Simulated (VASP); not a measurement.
# CuPd (Pm-3m) in VASP: notebook

Runs on CuPd. Level: LDA. Tasks: single point.

All numbers are computed with VASP 6.6.1; they aren't measurements. Logs are shortened: lines on timing, memory, paths and dates and some standing lists are left out, and cuts for length are marked.

## (1) The cell of the first run

It takes space group Pm-3m (No. 221, cubic). The conventional cell has a = 2.896 Å, b = 2.896 Å, c = 2.896 Å, α = 90.00°, β = 90.00°, γ = 90.00°. Within 3.3 Å of Cu (site symmetry m-3m) lie 8 Pd at 2.51 Å and 6 Cu at 2.90 Å. Pd (site symmetry m-3m) has 8 Cu at 2.51 Å and 6 Pd at 2.90 Å within 3.3 Å.

## (2) Single point, LDA

The input, INCAR:

```
ALGO = Normal ; EDIFF = 1E-6
ENCUT = 600 ; GGA_COMPAT = F
ISIF = 2 ; ISMEAR = -1
LASPH = T ; LCHARG = F
LREAL = F ; LWAVE = F
NBANDS = 18 ; NELM = 120
PREC = Accurate ; SIGMA = 0.15
```

The input, KPOINTS:

```
k-points
0
Gamma
  14 14 14
```

The input, POSCAR:

```
CuPd
1.0
    2.8961288028      0.0000000000      0.0000000000
    0.0000000000      2.8961288028      0.0000000000
    0.0000000000      0.0000000000      2.8961288028
Cu Pd
1 1
Direct
    0.0000000000      0.0000000000      0.0000000000
    0.5000000000      0.5000000000      0.5000000000
```

Potentials or basis: VASP PAW LDA potentials, release 64 (Cu, Pd).

Command:

```
$ cat potpaw_LDA.64/Cu/POTCAR potpaw_LDA.64/Pd/POTCAR > POTCAR
$ mpirun -np 1 vasp_std > vasp.out
```

OUTCAR:

```text
EDIFF = 1E-6
   ENCUT = 600
   ISIF = 2
   ISMEAR = -1
   LASPH = T
   LREAL = F
   NELM = 120
   PREC = Accurate

 ion  position               nearest neighbor table
   1  0.000  0.000  0.000-   2 2.51   2 2.51   2 2.51   2 2.51   2 2.51   2 2.51   2 2.51   2 2.51

   2  0.500  0.500  0.500-   1 2.51   1 2.51   1 2.51   1 2.51   1 2.51   1 2.51   1 2.51   1 2.51

  LATTYP: Found a simple cubic cell.
 ALAT       =     2.8961288028

  Lattice vectors:

 A1 = (   2.8961288028,   0.0000000000,   0.0000000000)
 A2 = (   0.0000000000,   2.8961288028,   0.0000000000)
 A3 = (   0.0000000000,   0.0000000000,   2.8961288028)

Analysis of symmetry for initial positions (statically):
=====================================================================
 Subroutine PRICEL returns:
 Original cell was already a primitive cell.

 Routine SETGRP: Setting up the symmetry group for a
 simple cubic supercell.

 Subroutine GETGRP returns: Found 48 space group operations
 (whereof 48 operations were pure point group operations)
 out of a pool of 48 trial point group operations.

The static configuration has the point symmetry O_h .

Analysis of symmetry for dynamics (positions and initial velocities):
=====================================================================
 Subroutine PRICEL returns:
 Original cell was already a primitive cell.

 Routine SETGRP: Setting up the symmetry group for a
 simple cubic supercell.

 Subroutine GETGRP returns: Found 48 space group operations
 (whereof 48 operations were pure point group operations)
 out of a pool of 48 trial point group operations.

The dynamic configuration has the point symmetry O_h .

 Subroutine INISYM returns: Found 48 space group operations
 (whereof 48 operations are pure point group operations),
 and found     1 'primitive' translations

----------------------------------------------------------------------------------------

                                     Primitive cell

  volume of cell :      24.2915

  direct lattice vectors                    reciprocal lattice vectors
     2.896128803  0.000000000  0.000000000     0.345288510  0.000000000  0.000000000
     0.000000000  2.896128803  0.000000000     0.000000000  0.345288510  0.000000000
     0.000000000  0.000000000  2.896128803     0.000000000  0.000000000  0.345288510

  length of vectors
     2.896128803  2.896128803  2.896128803     0.345288510  0.345288510  0.345288510

  position of ions in fractional coordinates (direct lattice)
     0.000000000  0.000000000  0.000000000
[... 77 lines left out ...]
   NELM   =    120;   NELMIN=  2; NELMDL= -5     # of ELM steps
   EDIFF  = 0.1E-05   stopping-criterion for ELM
   LREAL  =      F    real-space projection
   EDIFFG = 0.1E-04   stopping-criterion for IOM
   NSW    =      0    number of steps for IOM
   IBRION =     -1    ionic relax: 0-MD 1-quasi-New 2-CG
   NFREE  =      0    steps in history (QN), initial steepest desc. (CG)
   ISIF   =      2    stress and relaxation
   ISYM   =      2    0-nonsym 1-usesym 2-fastsym
   POTIM  = 0.5000    time-step for ionic-motion
   TEBEG  =    0.0;   TEEND  =   0.0 temperature during run
   PSTRESS=    0.0 pullay stress
   NELECT =      21.0000    total number of electrons
   NUPDOWN=      -1.0000    fix difference up-down
   EMIN   =  10.00;   EMAX   =-10.00  energy-range for DOS
   EFERMI =   0.00;   METHOD = LEGACY
   ISMEAR =    -1;   SIGMA  =   0.15  broadening in eV -4-tet -1-fermi 0-gaus
   EFERMI_NEDOS =   21; number of points for ismear=-14 and -15
   IALGO  =     38    algorithm
   IMIX   =      4    mixing-type and parameters
     AMIX     =   0.40;   BMIX     =  1.00
     AMIX_MAG =   1.60;   BMIX_MAG =  1.00
  volume/ion in A,a.u.               =      12.15        81.96
  Fermi-wavevector in a.u.,A,eV,Ry     =   1.559541  2.947105 33.091645  2.432167
  Thomas-Fermi vector in A             =   2.662884
   LORBIT       =      0    0 simple, 1 ext, 2 COOP (PROOUT), +10 PAW based schemes
   GGA     = CA    functional components
   LHFCALC =     F    Hartree Fock is set to
   AEXX    =    0.0000 exact exchange contribution
   IVDW    =     0    specifies the selected vdW correction
   LEPSILON=     F    determine dielectric tensor
   LRPA    =     F    only Hartree local field effects (RPA)
 non-spin polarized calculation
  energy-cutoff  :      600.00
  volume of cell :       24.29
 maximum number of plane-waves:       840
 NGX is ok and might be reduce to    24

 number of electron      20.9999993 magnetization

 Free energy of the ion-electron system (eV)
  ---------------------------------------------------
  ext. energy  EPLUGINS =         0.00000000
  ---------------------------------------------------
  free energy    TOTEN  =       -11.45008708 eV

  energy without entropy =      -11.35326240  energy(sigma->0) =      -11.40167474

 E-fermi :   9.6891     XC(G=0): -13.8655

 val. band max:        9.6316460000   @ k =   0.3571   0.2143   0.2143
 cond. band min:       9.7590176507   @ k =   0.5000   0.2857   0.0000
 fundamental gap:      0.1273716507
 Fermi energy:         9.6891167177

 k-point     1 :       0.0000    0.0000    0.0000
  band No.  band energies     occupation
      1       1.0787      2.00000
      2       4.3524      2.00000
      3       4.3524      2.00000
      4       6.7627      2.00000
      5       6.7627      2.00000
      6       6.7627      2.00000
[... 481 lines left out ...]
      5       6.8401      2.00000
      6       6.8414      2.00000
[... 10 lines left out ...]
     17      29.3086      0.00000
     18      30.2025      0.00000

 [... further k-points ...]

------------------------ aborting loop because EDIFF is reached ----------------------------------------

  FORCE on cell =-STRESS in cart. coord.  units (eV):
  Direction    XX          YY          ZZ          XY          YZ          ZX
  --------------------------------------------------------------------------------------
  -------------------------------------------------------------------------------------
  Total        1.2976273      1.2976273      1.2976273      0.0000000      0.0000000     -0.0000000
  in kB       85.5868304     85.5868304     85.5868304      0.0000000      0.0000000     -0.0000000
  external PRESSURE =      85.5868304 kB  Pullay stress =       0.0000000 kB

 VOLUME and BASIS-vectors are now :
 -----------------------------------------------------------------------------
  energy-cutoff  :      600.00
  volume of cell :       24.29
      direct lattice vectors                 reciprocal lattice vectors
     2.896128803  0.000000000  0.000000000     0.345288510  0.000000000  0.000000000
     0.000000000  2.896128803  0.000000000     0.000000000  0.345288510  0.000000000
     0.000000000  0.000000000  2.896128803     0.000000000  0.000000000  0.345288510

 POSITION                                       TOTAL-FORCE (eV/Angst)
 -----------------------------------------------------------------------------------
      0.00000      0.00000      0.00000         0.000000      0.000000      0.000000
      1.44806      1.44806      1.44806         0.000000      0.000000      0.000000
 -----------------------------------------------------------------------------------
    total drift:                                0.000000      0.000000     -0.000000

  FREE ENERGIE OF THE ION-ELECTRON SYSTEM (eV)
  ---------------------------------------------------
  free  energy   TOTEN  =       -11.4500870761 eV

  energy  without entropy=      -11.3532623972  energy(sigma->0) =      -11.40167474
```

Wall time 21 s (1 thread of Intel Xeon 8481C, shared host); peak memory 0.18 GiB.

What came out:

| Property | Result |
| --- | --- |
| Free energy | -11.4501 eV |
| Pressure | 8.6 GPa |
| Band gap on the k mesh | zero (an odd number of electrons rules out a gap without spin polarisation) |

Caveat: the cell stands under pressure.

## (3) Single point, LDA (12.83 Å³/atom)

This run uses another cell than the first one, of 12.83 Å³/atom.

The input, INCAR:

```
PREC = Accurate ; ENCUT = 600
EDIFF = 1E-6 ; ISMEAR = -1
SIGMA = 0.15 ; LREAL = False
LASPH = True ; NELM = 120
ALGO = Normal ; ISIF = 2
LWAVE = False ; LCHARG = False
NBANDS = 18 ; GGA_COMPAT = False
```

The input, KPOINTS:

```
regular mesh
0
Gamma
  14 14 14
```

The input, POSCAR:

```
CuPd
1.0
    2.9498490107      0.0000000000      0.0000000000
    0.0000000000      2.9498490107      0.0000000000
    0.0000000000      0.0000000000      2.9498490107
Cu Pd
1 1
Direct
    0.0000000000      0.0000000000      0.0000000000
    0.5000000000      0.5000000000      0.5000000000
```

Potentials or basis: VASP PAW LDA potentials, release 64 (Cu, Pd).

Command:

```
$ cat potpaw_LDA.64/Cu/POTCAR potpaw_LDA.64/Pd/POTCAR > POTCAR
$ mpirun -np 1 vasp_std > vasp.out
```

OUTCAR:

```text
PREC = Accurate
   ENCUT = 600
   EDIFF = 1E-6
   ISMEAR = -1
   LREAL = False
   LASPH = True
   NELM = 120
   ISIF = 2

 ion  position               nearest neighbor table
   1  0.000  0.000  0.000-   2 2.55   2 2.55   2 2.55   2 2.55   2 2.55   2 2.55   2 2.55   2 2.55

   2  0.500  0.500  0.500-   1 2.55   1 2.55   1 2.55   1 2.55   1 2.55   1 2.55   1 2.55   1 2.55

  LATTYP: Found a simple cubic cell.
 ALAT       =     2.9498490107

  Lattice vectors:

[... 691 lines left out ...]
------------------------ aborting loop because EDIFF is reached ----------------------------------------

  FORCE on cell =-STRESS in cart. coord.  units (eV):
  Direction    XX          YY          ZZ          XY          YZ          ZX
  --------------------------------------------------------------------------------------
  -------------------------------------------------------------------------------------
  Total       -0.5163066     -0.5163066     -0.5163066      0.0000000      0.0000000     -0.0000000
  in kB      -32.2269267    -32.2269267    -32.2269267      0.0000000      0.0000000     -0.0000000
  external PRESSURE =     -32.2269267 kB  Pullay stress =       0.0000000 kB

 VOLUME and BASIS-vectors are now :
 -----------------------------------------------------------------------------
  energy-cutoff  :      600.00
  volume of cell :       25.67
      direct lattice vectors                 reciprocal lattice vectors
     2.949849011  0.000000000  0.000000000     0.339000402  0.000000000  0.000000000
     0.000000000  2.949849011  0.000000000     0.000000000  0.339000402  0.000000000
     0.000000000  0.000000000  2.949849011     0.000000000  0.000000000  0.339000402

 POSITION                                       TOTAL-FORCE (eV/Angst)
 -----------------------------------------------------------------------------------
      0.00000      0.00000      0.00000         0.000000      0.000000      0.000000
      1.47492      1.47492      1.47492         0.000000      0.000000      0.000000
 -----------------------------------------------------------------------------------
    total drift:                                0.000000      0.000000     -0.000000

  FREE ENERGIE OF THE ION-ELECTRON SYSTEM (eV)
  ---------------------------------------------------
  free  energy   TOTEN  =       -11.4708687994 eV

  energy  without entropy=      -11.3709472604  energy(sigma->0) =      -11.42090803
```

Wall time 36 s (1 thread of Intel Xeon (Emerald Rapids), shared host); peak memory 0.18 GiB.

Results:

```yaml
Free_energy: -11.4709 eV
Pressure: -3.2 GPa
Band_gap_on_the_k_mesh: zero (an odd number of electrons rules out a gap without spin polarisation)
```

Caveat: the cell stands under tension.

## (4) Single point, LDA

This run uses another cell than the first one, of 13.34 Å³/atom.

The input, INCAR:

```
SYSTEM = CuPd
  PREC = Accurate
  ENCUT = 600
  EDIFF = 1E-6
  ISMEAR = 0
  SIGMA = 0.1
  LREAL = .FALSE.
  LASPH = .TRUE.
  NELM = 120
  ALGO = Normal
  ISIF = 2
  LWAVE = .FALSE.
  LCHARG = .FALSE.
  NBANDS = 18
  GGA_COMPAT = .FALSE.
```

The input, KPOINTS:

```
Automatic mesh
0
G
  6 6 6
  0 0 0
```

The input, POSCAR:

```
CuPd
1.0
    2.9880000000      0.0000000000      0.0000000000
    0.0000000000      2.9880000000      0.0000000000
    0.0000000000      0.0000000000      2.9880000000
Cu Pd
1 1
Direct
    0.0000000000      0.0000000000      0.0000000000
    0.5000000000      0.5000000000      0.5000000000
```

Command:

```
$ cat potpaw_LDA.64/Cu/POTCAR potpaw_LDA.64/Pd/POTCAR > POTCAR
$ mpirun -np 1 vasp_std > vasp.out
```

Wall time 10 s (1 thread of AMD EPYC (Zen 3), shared host); peak memory 0.1 GiB.

The run converged. Its results:

| Property | Result |
| --- | --- |
| Free energy | -11.3842 eV |
| Pressure | -9.5 GPa |
| Band gap on the k mesh | zero (an odd number of electrons rules out a gap without spin polarisation) |

Levels at points of the mesh, in eV from the Fermi level:
```csv
k point,band 6,band 7,band 8,band 9,band 10,band 11,band 12,band 13,band 14,band 15
"(0.00, 0.00, 0.00)",-2.60,-1.27,-1.27,-0.28,-0.28,-0.28,8.70,8.70,8.70,15.92
"(0.50, 0.00, 0.00)",-2.29,-2.14,-2.14,-1.78,-1.16,-0.78,0.94,14.50,15.67,15.67
"(0.50, 0.50, 0.00)",-1.42,-1.19,-0.40,-0.14,-0.14,0.66,0.66,6.58,6.67,15.19
"(0.50, 0.50, 0.50)",-2.81,-1.40,-1.40,-0.34,-0.34,6.11,7.74,7.74,7.74,9.17
```

Caveat: the cell stands under tension.

(Part 1 of 2 ends here.)

The gap in the log of VASP goes by the Fermi energy; the results here count the filled bands.